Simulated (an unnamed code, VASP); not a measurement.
# One calculation of Al2Cu, two programs

INCAR

```
  ALGO = Fast
  EDIFF = 1E-7
  ENCUT = 520
  ISIF = 2
  ISMEAR = 0
  LASPH = True
  LCHARG = True
  LELF = True
  LREAL = False
  LVHAR = True
  LWAVE = False
  NBANDS = 16
  NELM = 60
  PREC = Accurate
  SIGMA = 0.15
```

KPOINTS

```
k-points
0
Gamma
  10 10 14
```

Contents of POSCAR:

```
Al2Cu
1.0
    4.1366000000      0.0000000000      0.0000000000
    0.0000000000      4.1366000000      0.0000000000
    0.0000000000      0.0000000000      3.0471000000
Al Cu
2 1
Direct
    0.5000000000      0.0000000000      0.5000000000
    0.0000000000      0.5000000000      0.5000000000
    0.0000000000      0.0000000000      0.0000000000
```

Input for the unnamed code:

```yaml
crystal:
  lattice:
    - [4.1366, 0.0, 0.0]
    - [0.0, 4.1366, 0.0]
    - [0.0, 0.0, 3.0471]
  atoms:
    - { symbol: Al, position: [0.5, 0.0, 0.5] }
    - { symbol: Al, position: [0.0, 0.5, 0.5] }
    - { symbol: Cu, position: [0.0, 0.0, 0.0] }
basis:
  ecutwfc: 520.0
kpoints:
  mp_grid: { grid: [10, 10, 14] }
hamiltonian:
  xc: lda
  pseudopotentials: { kind: paw, paw: { folder: soft_1 } }
scf:
  occupations: { method: gaussian, width: 0.15 }
output:
  forces: true
  stress: true
  eigenvalues: true
```

Alike in both runs: task single point; functional LDA; k mesh 10 × 10 × 14; occupations gaussian, width 0.15 eV; no spin polarisation.

```csv
,VASP,unnamed code
version,VASP 6.6.1,unnamed code
potentials or method,"VASP PAW LDA potentials, release 64 (Al, Cu), cutoff 520 eV","scalar-relativistic, plane waves, PAW"
valence electrons in the cell,17,25
```

The unnamed code gave:

| Property | Result |
| --- | --- |
| gap on the k mesh at the Fermi level (eV) | none |
| pressure (GPa) | -9.5 |
| traceless stress, the component that is largest in VASP (GPa) | -2.60 |

Problem. Which values does VASP return?

Solution. gap on the k mesh at the Fermi level (eV): none; pressure (GPa): -9.3; traceless stress, the component that is largest in VASP (GPa): -2.60.

LDA's correlation is that of Perdew and Zunger in VASP and of Perdew and Wang (1992) in the unnamed code. A gap of «none» marks a metal or a gap that the smearing closes. VASP's potentials hold 17 valence electrons a cell and the unnamed code's 25, so a difference there can come from the potentials and not from the codes.

How long it took:

- unnamed code: 11 s of wall time on 2 threads of an Arm Neoverse N1, started by `dft run input.yaml --threads 2 --pin off --max-ram 4096MiB --backend cpu --events-out ev --progress --plain --runs-dir out`.

Each run was timed once on a host shared with other jobs, which can slow it. A time includes anything else that the run computed. The unnamed code was a development build. These times show the scale of the cost.
